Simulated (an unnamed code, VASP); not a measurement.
# CuO: VASP beside the unnamed code

```
Cu O
1.0
     2.04254   -2.05035    0.00000
     2.04254    2.05035    0.00000
     0.00000    0.00000    5.09227
Cu O
2 2
Direct
  0.00000 0.50000 0.00000
  0.50000 0.00000 0.50000
  0.50000 0.50000 0.25000
  0.50000 0.50000 0.75000
```

Alike in both runs: functional PBEsol; k mesh 14 × 14 × 8; occupations gaussian, width 0.1 eV; no spin polarisation.

The unnamed code relaxed the structure, and its values are those at the end. VASP's run is a single point on that final structure, the one shown.

|  | VASP | unnamed code |
| --- | --- | --- |
| version | VASP 6.6.1 | unnamed code |
| potentials or method | VASP PAW PBE potentials, release 64 (Cu, O) | scalar-relativistic, plane waves, PAW |
| plane-wave cutoff (eV) | 520 | 420 |
| valence electrons in the cell | 34 | 50 |

```csv
,VASP,unnamed code,unnamed code less VASP
gap on the k mesh at the Fermi level (eV),none,none,-
pressure (GPa),0.8,0.0,-0.77
```

VASP's potentials were made for PBE, not for PBEsol. A gap of «none» marks a metal or a gap that the smearing closes. With one functional, cell and mesh, what is left measures potentials, basis and numerics. VASP's potentials hold 34 valence electrons a cell and the unnamed code's 50, so a difference there can come from the potentials and not from the codes.

How long it took:

- unnamed code: 167 s of wall time on 1 thread of an Intel Xeon at 2.7 GHz, started by `dft run input.yaml --threads 1 --pin off --max-ram 2560MiB --backend cpu --events-out ev --progress --plain --runs-dir out`.

Each run was timed once on a shared host, so it is rough. The unnamed code's time covers its whole relaxation, of 10 steps. The unnamed code was a development build. These times show the scale of the cost.
